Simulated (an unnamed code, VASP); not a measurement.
# As3I in VASP and in the unnamed code

File INCAR:

```
PREC = Accurate ; ENCUT = 520
EDIFF = 1E-6 ; ISMEAR = 0
SIGMA = 0.1 ; LREAL = False
LASPH = True ; NELM = 60
ALGO = Normal ; ISIF = 2
LWAVE = False ; LCHARG = True
GGA = PE ; LELF = True
LVHAR = True ; NBANDS = 19
```

The input KPOINTS:

```
regular mesh
0
Gamma
  4 4 4
```

POSCAR

```
As3I
1.0
    4.6620129422      0.0000000000      0.0000000000
    0.0000000000      4.6620129422      0.0000000000
    0.0000000000      0.0000000000      4.6140939561
As I
3 1
Direct
    0.0000000000      0.5000000000      0.5000000000
    0.5000000000      0.0000000000      0.5000000000
    0.5000000000      0.5000000000      0.0000000000
    0.0000000000      0.0000000000      0.0000000000
```

Input for the unnamed code:

```yaml
crystal:
  lattice:
    - [4.6620129422, 0.0, 0.0]
    - [0.0, 4.6620129422, 0.0]
    - [0.0, 0.0, 4.6140939561]
  atoms:
    - { symbol: As, position: [0.0, 0.5, 0.5] }
    - { symbol: As, position: [0.5, 0.0, 0.5] }
    - { symbol: As, position: [0.5, 0.5, 0.0] }
    - { symbol: I, position: [0.0, 0.0, 0.0] }
basis:
  ecutwfc: 420
kpoints:
  mp_grid: { grid: [4, 4, 4] }
hamiltonian:
  xc: pbe
scf:
  occupations: { method: gaussian, width: 0.1 }
  lower_state_search: "off"
output:
  forces: true
  stress: true
  eigenvalues: true
```

Alike in both runs: task single point; functional PBE; k mesh 4 × 4 × 4; occupations gaussian, width 0.1 eV; no spin polarisation.

|  | VASP | unnamed code |
| --- | --- | --- |
| version | VASP 6.6.1 | unnamed code |
| potentials or method | VASP PAW PBE potentials, release 64 (As, I) | scalar-relativistic, plane waves, PAW |
| plane-wave cutoff (eV) | 520 | 420 |
| valence electrons in the cell | 22 | 62 |

|  | VASP | unnamed code | unnamed code less VASP |
| --- | --- | --- | --- |
| gap on the k mesh at the Fermi level (eV) | none | none | - |
| pressure (GPa) | -5.2 | -5.1 | +0.04 |
| traceless stress, the component that is largest in VASP (GPa) | -0.99 | -0.99 | 0.000 |

A gap of «none» marks a metal or a gap that the smearing closes. VASP's potentials hold 22 valence electrons a cell and the unnamed code's 62, so a difference there can come from the potentials and not from the codes.

Neither program's run includes spin-orbit coupling.

Time and hardware:

|  | VASP | unnamed code |
| --- | --- | --- |
| wall time | not given | 4 s |
| run on | 1 core | 1 thread |
| processor | Intel Xeon Platinum 8488C (Sapphire Rapids) | Arm Neoverse V1 |
| launch command | `mpirun -np 1 vasp_std > vasp.out` | `dft run input.yaml --threads 1 --pin off --max-ram 2560MiB --backend cpu --events-out ev --progress --plain --runs-dir out` |

Each time is that of a single run on a shared host, so it is rough. A run may also have computed things that aren't shown. The unnamed code was a development build. These times show the scale of the cost.
